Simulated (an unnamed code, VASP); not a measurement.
TiO2: VASP beside the unnamed code

```
Ti O
1.0
     6.27427   -1.92041    0.00000
     6.27427    1.92041    0.00000
    -1.96615    0.00000    6.45310
Ti O
4 8
Cartesian
  10.7252 0.0000 1.8688
  1.8926 0.0000 1.8311
  -0.1428 0.0000 4.5843
  8.6898 0.0000 4.6220
  3.9648 0.0000 1.8933
  2.0235 0.0000 4.2106
  8.9251 0.0000 6.4227
  8.5589 0.0000 2.2425
  10.5776 0.0000 4.0656
  1.6573 0.0000 0.0304
  6.6175 0.0000 4.5598
  0.0048 0.0000 2.3875
```

Alike in both runs: task single point; functional r2SCAN; k mesh 8 × 8 × 4; occupations fermi-dirac, width 0.05 eV; no spin polarisation.

```csv
,VASP,unnamed code
version,VASP 6.6.1,unnamed code
potentials or method,"VASP PAW PBE potentials, release 64 (Ti_sv, O)",unnamed-code PAW
plane-wave cutoff (eV),520,500
valence electrons in the cell,96,96
```

```tsv
	VASP	unnamed code	unnamed code less VASP
gap on the k mesh at the Fermi level (eV)	2.91	2.89	-0.020
least direct gap on the mesh (eV)	3.08	3.06	-0.021
pressure (GPa)	-14.6	-15.5	-0.87
traceless stress, the component that is largest in VASP (GPa)	-0.88	-0.91	-0.023
rms of the force components (eV/Å)	0.191	0.227	+0.0358
```

VASP's potentials were made for PBE, not for r2SCAN. Atom by atom the forces differ by 0.041 eV/Å (rms over components). With one functional, cell and mesh, what is left measures potentials, basis and numerics.

Run times:

|  | VASP | unnamed code |
| --- | --- | --- |
| wall time | not given | 35 s |
| run on | 4 cores (one MPI rank each) | 2 threads |
| processor | Intel Xeon Platinum 8259CL (Skylake/Cascade Lake) | AMD EPYC 7B13 (Zen 3) |
| launch command | `mpirun -np 4 vasp_std > vasp.out` | `dft run input.yaml --threads 2 --pin off --max-ram 5120MiB --backend cpu --events-out ev --progress --plain --runs-dir out` |

Each run was timed once on a host shared with other jobs, which can slow it. A run may also have computed things that aren't shown. The unnamed code was a development build. These times show the scale of the cost.
